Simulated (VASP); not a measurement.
CsSnI3:

```
Cs Sn I
1.0
     6.21000    0.00000    0.00000
     0.00000    6.21000    0.00000
     0.00000    0.00000    6.21000
Cs Sn I
1 1 3
Direct
  0.50000 0.50000 0.50000
  0.00000 0.00000 0.00000
  0.50000 0.00000 0.00000
  0.00000 0.50000 0.00000
  0.00000 0.00000 0.50000
```

- Program: VASP 6.6.1
- Task: relaxation of cell and atoms
- Functional: PBEsol
- Potentials or basis: VASP PAW PBE potentials, release 64 (Cs_sv, Sn_d, I)
- Cutoff: 600 eV
- k mesh: 6 × 6 × 6
- Occupations: gaussian, width 0.01 eV
- Spin: no spin polarisation

At the start: pressure -0.6 GPa; volume 47.90 Å³/atom.

**Question.** Where does the relaxation end?

**Answer.** Over 3 steps the energy falls by 3.1 meV/atom and the volume is 46.25 Å³/atom (-3.4 %); space group Pm-3m (No. 221, to 0.1 Å) before and after.

The path:
| step | energy change (eV) | largest force (eV/Å) | pressure (GPa) | volume (Å³) |
| --- | --- | --- | --- | --- |
| 1 | 0.0000 | 0.0000 | -0.60 | 239.48 |
| 2 | -0.0145 | 0.0000 | -0.15 | 233.30 |
| 3 | -0.0155 | 0.0000 | 0.00 | 231.23 |

Final structure:
```cif
data_structure
_symmetry_space_group_name_H-M 'P 1'
_symmetry_Int_Tables_number 1
_cell_length_a 6.1379
_cell_length_b 6.1379
_cell_length_c 6.1379
_cell_angle_alpha 90.000
_cell_angle_beta 90.000
_cell_angle_gamma 90.000
_cell_volume 231.23
loop_
_atom_site_label
_atom_site_type_symbol
_atom_site_fract_x
_atom_site_fract_y
_atom_site_fract_z
_atom_site_occupancy
Cs1 Cs 0.50000 0.50000 0.50000 1
Sn1 Sn 0.00000 0.00000 0.00000 1
I1 I 0.50000 0.00000 0.00000 1
I2 I 0.00000 0.50000 0.00000 1
I3 I 0.00000 0.00000 0.50000 1
```

Caveat: the PAW data sets were made with another functional, which shifts forces and pressure a little.

The PBEsol cell relaxation behind this (5 atoms in its input) needed 2.2 min (wall time) on one MPI rank of Intel Xeon 8481C. Launch command: `mpirun -np 1 vasp_std > vasp.out`. The host was shared with other jobs, which can slow a run.
